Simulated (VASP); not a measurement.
# CuO (Cc) in VASP: single point with LDA+U

Aim: the single point of CuO with LDA+U.

All numbers are computed with VASP 6.6.1; they aren't measurements. Logs are shortened: lines on timing, memory, paths and dates and some standing lists are left out, and cuts for length are marked.

## 1. The cell of the first run

It takes space group Cc (No. 9, monoclinic). The conventional cell has a = 4.689 Å, b = 3.427 Å, c = 5.132 Å, α = 90.00°, β = 99.65°, γ = 90.00°. Cu (site symmetry 1) has 4 O at 1.91 to 2.02 Å within 2.5 Å. O (site symmetry 1) has 4 Cu at 1.91 to 2.02 Å within 2.5 Å.

## 2. Single point, LDA+U, collinear spin

Contents of INCAR:

```
ALGO = Normal
EDIFF = 1E-6
ENCUT = 820
GGA_COMPAT = False
ISIF = 2
ISMEAR = 0
ISPIN = 2
LASPH = True
LCHARG = False
LDAU = True
LDAUJ = 0 0
LDAUL = 2 -1
LDAUPRINT = 1
LDAUTYPE = 2
LDAUU = 6 0
LMAXMIX = 4
LORBIT = 11
LREAL = False
LWAVE = False
MAGMOM = 1 1 0 0
NBANDS = 37
NELM = 200
PREC = Accurate
SIGMA = 0.05
```

Contents of KPOINTS:

```
k-points
0
Gamma
  8 8 5
```

Contents of POSCAR:

```
CuO
1.0
    2.3446497600     -1.7133998200      0.0000000000
    2.3446497600      1.7133998200      0.0000000000
   -0.8605499100      0.0000000000      5.0594394800
Cu O
2 2
Direct
    0.0032000000      0.4968000000      0.0000000000
    0.4968000000      0.0032000000      0.5000000000
    0.5714000000      0.4056000000      0.2537000000
    0.4056000000      0.5714000000      0.7537000000
```

Potentials or basis: VASP PAW LDA potentials, release 64 (Cu_sv_GW, O).

Started as:

```
$ cat potpaw_LDA.64/Cu_sv_GW/POTCAR potpaw_LDA.64/O/POTCAR > POTCAR
$ mpirun -np 1 vasp_std > vasp.out
```

OUTCAR:

```text
EDIFF = 1E-6
   ENCUT = 820
   ISIF = 2
   ISMEAR = 0
   ISPIN = 2
   LASPH = True
   LORBIT = 11
   LREAL = False
   NELM = 200
   PREC = Accurate

 ion  position               nearest neighbor table
   1  0.003  0.497  0.000-   4 1.91   3 1.93   4 1.98   3 2.02
   2  0.497  0.003  0.500-   3 1.91   4 1.93   3 1.98   4 2.02
   3  0.571  0.406  0.254-   2 1.91   1 1.93   2 1.98   1 2.02
   4  0.406  0.571  0.754-   1 1.91   2 1.93   1 1.98   2 2.02

  LATTYP: Found a base centered monoclinic cell.
 ALAT       =     4.6892995200
 B/A-ratio  =     0.7307700490
 C/A-ratio  =     1.0944283419
 COS(beta)  =    -0.1676798045

  Lattice vectors:

 A1 = (   2.3446497600,  -1.7133998200,   0.0000000000)
 A2 = (   2.3446497600,   1.7133998200,   0.0000000000)
 A3 = (  -0.8605499100,   0.0000000000,   5.0594394800)

Analysis of symmetry for initial positions (statically):
=====================================================================
 Subroutine PRICEL returns:
 Original cell was already a primitive cell.

 Routine SETGRP: Setting up the symmetry group for a
 base centered monoclinic supercell.

 Subroutine GETGRP returns: Found  2 space group operations
 (whereof  1 operations were pure point group operations)
 out of a pool of  4 trial point group operations.

The static configuration has the point symmetry C_1 .
 The point group associated with its full space group is C_1h.

Analysis of symmetry for dynamics (positions and initial velocities):
=====================================================================
 Subroutine PRICEL returns:
 Original cell was already a primitive cell.

 Routine SETGRP: Setting up the symmetry group for a
 base centered monoclinic supercell.

 Subroutine GETGRP returns: Found  2 space group operations
 (whereof  1 operations were pure point group operations)
 out of a pool of  4 trial point group operations.

The dynamic configuration has the point symmetry C_1 .
 The point group associated with its full space group is C_1h.

Analysis of structural, dynamic, and magnetic symmetry:
=====================================================================
 Subroutine PRICEL returns:
 Original cell was already a primitive cell.

 Routine SETGRP: Setting up the symmetry group for a
 base centered monoclinic supercell.

 Subroutine GETGRP returns: Found  2 space group operations
 (whereof  1 operations were pure point group operations)
 out of a pool of  4 trial point group operations.

The overall configuration has the point symmetry C_1 .
 The point group associated with its full space group is C_1h.

 Subroutine INISYM returns: Found  2 space group operations
 (whereof  1 operations are pure point group operations),
 and found     1 'primitive' translations

----------------------------------------------------------------------------------------

                                     Primitive cell

  volume of cell :      40.6508

  direct lattice vectors                    reciprocal lattice vectors
     2.344649760 -1.713399820  0.000000000     0.213251467 -0.291817470  0.036271514
     2.344649760  1.713399820  0.000000000     0.213251467  0.291817470  0.036271514
    -0.860549910  0.000000000  5.059439480     0.000000000  0.000000000  0.197650353

  length of vectors
     2.903983719  2.903983719  5.132102298     0.363248188  0.363248188  0.197650353

  position of ions in fractional coordinates (direct lattice)
     0.003200000  0.496800000  0.000000000
     0.496800000  0.003200000  0.500000000
     0.571400000  0.405600000  0.253700000
     0.405600000  0.571400000  0.753700000

  ion indices of the primitive-cell ions
   primitive index   ion index
                 1           1
                 2           2
                 3           3
                 4           4

----------------------------------------------------------------------------------------

 KPOINTS: k-points

Automatic generation of k-mesh.
 Grid dimensions read from file:
 generate k-points for:    8    8    5

 Generating k-lattice:

[... 85 lines left out ...]
   LORBIT       =     11    0 simple, 1 ext, 2 COOP (PROOUT), +10 PAW based schemes
 LDA+U is selected, type is set to LDAUTYPE =  2
   angular momentum for each species LDAUL =     2   -1
   U (eV)           for each species LDAUU =   6.0  0.0
   J (eV)           for each species LDAUJ =   0.0  0.0
   GGA     = CA    functional components
   LHFCALC =     F    Hartree Fock is set to
   AEXX    =    0.0000 exact exchange contribution
   IVDW    =     0    specifies the selected vdW correction
   LEPSILON=     F    determine dielectric tensor
   LRPA    =     F    only Hartree local field effects (RPA)
 spin polarized calculation
 Gauss-broadening in eV      SIGMA  =   0.05
  energy-cutoff  :      820.00
  volume of cell :       40.65
 maximum number of plane-waves:      2182
   NGX = 13   NGY = 13   NGZ = 23

atom =   1  type =  1  l = 2

 onsite density matrix

spin component  1

  0.9439 -0.0011  0.0076 -0.0057  0.0017
 -0.0011  0.9665 -0.0000 -0.0184  0.0065
  0.0076 -0.0000  0.9551  0.0007 -0.0012
 -0.0057 -0.0184  0.0007  0.9780 -0.0083
  0.0017  0.0065 -0.0012 -0.0083  0.9571

spin component  2

  0.9284 -0.0424  0.0099  0.0511 -0.0174
 -0.0424  0.7549  0.0034  0.2720 -0.0918
  0.0099  0.0034  0.9496 -0.0039  0.0001
  0.0511  0.2720 -0.0039  0.5613  0.1308
 -0.0174 -0.0918  0.0001  0.1308  0.9025

 occupancies and eigenvectors

  o =  0.3174  v =  0.0000  0.0000  0.0000  0.0000  0.0000  0.1114  0.5528 -0.0097 -0.7821  0.2650      0.0000  0.0000  0.0000  0.0000  0.0000  0.0000  0.0000  0.0000  0.0000  0.0000
  o =  0.9298  v =  0.0000  0.0000  0.0000  0.0000  0.0000  0.8565  0.1814 -0.4172  0.2192 -0.1070      0.0000  0.0000  0.0000  0.0000  0.0000  0.0000  0.0000  0.0000  0.0000  0.0000
  o =  0.9385  v =  0.8659  0.1868 -0.4099  0.2011 -0.0831  0.0000  0.0000  0.0000  0.0000  0.0000      0.0000  0.0000  0.0000  0.0000  0.0000  0.0000  0.0000  0.0000  0.0000  0.0000
  o =  0.9467  v =  0.0000  0.0000  0.0000  0.0000  0.0000 -0.0884 -0.0032 -0.1168 -0.3294 -0.9328      0.0000  0.0000  0.0000  0.0000  0.0000  0.0000  0.0000  0.0000  0.0000  0.0000
  o =  0.9478  v =  0.0000  0.0000  0.0000  0.0000  0.0000  0.1462 -0.7840 -0.3341 -0.4633  0.1943      0.0000  0.0000  0.0000  0.0000  0.0000  0.0000  0.0000  0.0000  0.0000  0.0000
  o =  0.9536  v = -0.0717  0.6580  0.3673  0.5747  0.3110  0.0000  0.0000  0.0000  0.0000  0.0000      0.0000  0.0000  0.0000  0.0000  0.0000  0.0000  0.0000  0.0000  0.0000  0.0000
  o =  0.9541  v = -0.1462  0.4116  0.0450 -0.0324 -0.8979  0.0000  0.0000  0.0000  0.0000  0.0000      0.0000  0.0000  0.0000  0.0000  0.0000  0.0000  0.0000  0.0000  0.0000  0.0000
  o =  0.9549  v =  0.0000  0.0000  0.0000  0.0000  0.0000  0.4742 -0.2166  0.8370 -0.1307 -0.1028      0.0000  0.0000  0.0000  0.0000  0.0000  0.0000  0.0000  0.0000  0.0000  0.0000
  o =  0.9594  v =  0.4658 -0.2162  0.8337 -0.1581 -0.1275  0.0000  0.0000  0.0000  0.0000  0.0000      0.0000  0.0000  0.0000  0.0000  0.0000  0.0000  0.0000  0.0000  0.0000  0.0000
  o =  0.9948  v = -0.0824 -0.5621  0.0059  0.7767 -0.2720  0.0000  0.0000  0.0000  0.0000  0.0000      0.0000  0.0000  0.0000  0.0000  0.0000  0.0000  0.0000  0.0000  0.0000  0.0000

atom =   2  type =  1  l = 2

 onsite density matrix

spin component  1

  0.9439 -0.0011 -0.0076  0.0057 -0.0017
 -0.0011  0.9665  0.0000  0.0184 -0.0065
 -0.0076  0.0000  0.9551  0.0007 -0.0012
  0.0057  0.0184  0.0007  0.9780 -0.0083
 -0.0017 -0.0065 -0.0012 -0.0083  0.9571

spin component  2

  0.9284 -0.0424 -0.0099 -0.0511  0.0174
 -0.0424  0.7549 -0.0034 -0.2720  0.0918
 -0.0099 -0.0034  0.9496 -0.0039  0.0001
 -0.0511 -0.2720 -0.0039  0.5613  0.1308
  0.0174  0.0918  0.0001  0.1308  0.9025

 occupancies and eigenvectors

  o =  0.3174  v =  0.0000  0.0000  0.0000  0.0000  0.0000 -0.1114 -0.5528 -0.0097 -0.7821  0.2650      0.0000  0.0000  0.0000  0.0000  0.0000  0.0000  0.0000  0.0000  0.0000  0.0000
  o =  0.9298  v =  0.0000  0.0000  0.0000  0.0000  0.0000  0.8565  0.1814  0.4172 -0.2192  0.1070      0.0000  0.0000  0.0000  0.0000  0.0000  0.0000  0.0000  0.0000  0.0000  0.0000
  o =  0.9385  v =  0.8659  0.1868  0.4099 -0.2011  0.0831  0.0000  0.0000  0.0000  0.0000  0.0000      0.0000  0.0000  0.0000  0.0000  0.0000  0.0000  0.0000  0.0000  0.0000  0.0000
  o =  0.9467  v =  0.0000  0.0000  0.0000  0.0000  0.0000  0.0884  0.0032 -0.1168 -0.3294 -0.9328      0.0000  0.0000  0.0000  0.0000  0.0000  0.0000  0.0000  0.0000  0.0000  0.0000
  o =  0.9478  v =  0.0000  0.0000  0.0000  0.0000  0.0000  0.1462 -0.7840  0.3341  0.4633 -0.1943      0.0000  0.0000  0.0000  0.0000  0.0000  0.0000  0.0000  0.0000  0.0000  0.0000
  o =  0.9536  v =  0.0717 -0.6580  0.3673  0.5747  0.3110  0.0000  0.0000  0.0000  0.0000  0.0000      0.0000  0.0000  0.0000  0.0000  0.0000  0.0000  0.0000  0.0000  0.0000  0.0000
  o =  0.9541  v = -0.1462  0.4116 -0.0450  0.0324  0.8979  0.0000  0.0000  0.0000  0.0000  0.0000      0.0000  0.0000  0.0000  0.0000  0.0000  0.0000  0.0000  0.0000  0.0000  0.0000
  o =  0.9549  v =  0.0000  0.0000  0.0000  0.0000  0.0000 -0.4742  0.2166  0.8370 -0.1307 -0.1028      0.0000  0.0000  0.0000  0.0000  0.0000  0.0000  0.0000  0.0000  0.0000  0.0000
  o =  0.9594  v = -0.4658  0.2162  0.8337 -0.1581 -0.1275  0.0000  0.0000  0.0000  0.0000  0.0000      0.0000  0.0000  0.0000  0.0000  0.0000  0.0000  0.0000  0.0000  0.0000  0.0000
  o =  0.9948  v =  0.0824  0.5621  0.0059  0.7767 -0.2720  0.0000  0.0000  0.0000  0.0000  0.0000      0.0000  0.0000  0.0000  0.0000  0.0000  0.0000  0.0000  0.0000  0.0000  0.0000

 number of electron      49.9999991 magnetization       2.0000254

 Free energy of the ion-electron system (eV)
  ---------------------------------------------------
  ext. energy  EPLUGINS =         0.00000000
  ---------------------------------------------------
  free energy    TOTEN  =       -18.68955603 eV

  energy without entropy =      -18.68955603  energy(sigma->0) =      -18.68955603

 E-fermi :   5.3038     XC(G=0): -12.7921

 val. band max:        5.0405278562   @ k =   0.5000   0.5000   0.0000
 cond. band min:       5.5302313241   @ k =  -0.3750   0.3750   0.0000
 fundamental gap:      0.4897034679
 Fermi energy:         5.3038155722

 spin component 1

 k-point     1 :       0.0000    0.0000    0.0000
  band No.  band energies     occupation
      1    -106.4636      1.00000
      2    -106.4630      1.00000
      3     -64.8229      1.00000
      4     -64.8189      1.00000
      5     -64.7738      1.00000
      6     -64.7690      1.00000
[... 1913 lines left out ...]
     36      24.9569      0.00000
     37      26.4569      0.00000

 [... further k-points ...]

------------------------ aborting loop because EDIFF is reached ----------------------------------------

  FORCE on cell =-STRESS in cart. coord.  units (eV):
  Direction    XX          YY          ZZ          XY          YZ          ZX
  --------------------------------------------------------------------------------------
  -------------------------------------------------------------------------------------
  Total       -2.6516125     -1.8696497     -2.6280305      0.0000000      0.0000000      0.2647637
  in kB     -104.5084827    -73.6888423   -103.5790421      0.0000000      0.0000000     10.4351781
  external PRESSURE =     -93.9254557 kB  Pullay stress =       0.0000000 kB

 VOLUME and BASIS-vectors are now :
 -----------------------------------------------------------------------------
  energy-cutoff  :      820.00
  volume of cell :       40.65
      direct lattice vectors                 reciprocal lattice vectors
     2.344649760 -1.713399820  0.000000000     0.213251467 -0.291817470  0.036271514
     2.344649760  1.713399820  0.000000000     0.213251467  0.291817470  0.036271514
    -0.860549910  0.000000000  5.059439480     0.000000000  0.000000000  0.197650353

 POSITION                                       TOTAL-FORCE (eV/Angst)
 -----------------------------------------------------------------------------------
      1.17232      0.84573      0.00000        -0.656731      0.273092      0.273842
      0.74205     -0.84573      2.52972        -0.656731     -0.273092      0.273842
      2.07240     -0.28408      1.28358         0.656731      0.207543     -0.273842
      1.64213      0.28408      3.81330         0.656731     -0.207543     -0.273842
 -----------------------------------------------------------------------------------
    total drift:                               -0.002465      0.000000     -0.000286

  FREE ENERGIE OF THE ION-ELECTRON SYSTEM (eV)
  ---------------------------------------------------
  free  energy   TOTEN  =       -18.6895560337 eV

  energy  without entropy=      -18.6895560337  energy(sigma->0) =      -18.68955603

 total charge

# of ion       s       p       d       f       tot
--------------------------------------------------
    1        2.244   6.377   8.870   0.013  17.504
    2        2.244   6.377   8.870   0.013  17.504
    3        1.539   3.432   0.000   0.000   4.972
    4        1.539   3.432   0.000   0.000   4.972
--------------------------------------------------
tot          7.567  19.619  17.740   0.026  44.952

 magnetization (x)

# of ion       s       p       d       f       tot
--------------------------------------------------
    1       -0.000   0.006   0.704   0.001   0.710
    2       -0.000   0.006   0.704   0.001   0.710
    3        0.020   0.244   0.000   0.000   0.264
    4        0.020   0.244   0.000   0.000   0.264
--------------------------------------------------
tot          0.040   0.500   1.407   0.001   1.948
```

Run time: 9.3 min. Hardware: 1 thread of AMD EPYC 9R14 (Zen 4), shared host; peak memory 0.45 GiB.

Results:

```yaml
Free_energy: -18.6896 eV
Pressure: -9.4 GPa
Largest_force: 0.762 eV/Å
Band_gap_on_the_k_mesh: 0.49 eV (least direct gap 0.56 eV)
Net_moment: 2.00 μB per cell
Site_moments: Cu +0.71; O +0.26 μB
Valence_electrons_inside_the_program's_atomic_spheres: Cu 17.50; O 4.97
```

Forces on the atoms (eV/Å):
```
Cu  -0.657  0.273  0.274
Cu  -0.657 -0.273  0.274
O    0.657  0.208 -0.274
O    0.657 -0.208 -0.274
```

Stress tensor (GPa, compression positive):
```
-10.45   0.00   1.04
  0.00  -7.37   0.00
  1.04   0.00 -10.36
```

Eigenvalues of the final occupation matrices:
| site | spin | trace | eigenvalues |
| --- | --- | --- | --- |
| site 1 d | 1 | 4.80 | 0.94 0.95 0.95 0.96 0.99 |
| site 1 d | 2 | 4.10 | 0.32 0.93 0.95 0.95 0.95 |
| site 2 d | 1 | 4.80 | 0.94 0.95 0.95 0.96 0.99 |
| site 2 d | 2 | 4.10 | 0.32 0.93 0.95 0.95 0.95 |

Caveat: the cell stands under tension; semilocal functionals underestimate gaps, and a narrow one can read as zero. A k mesh can miss the band edges.
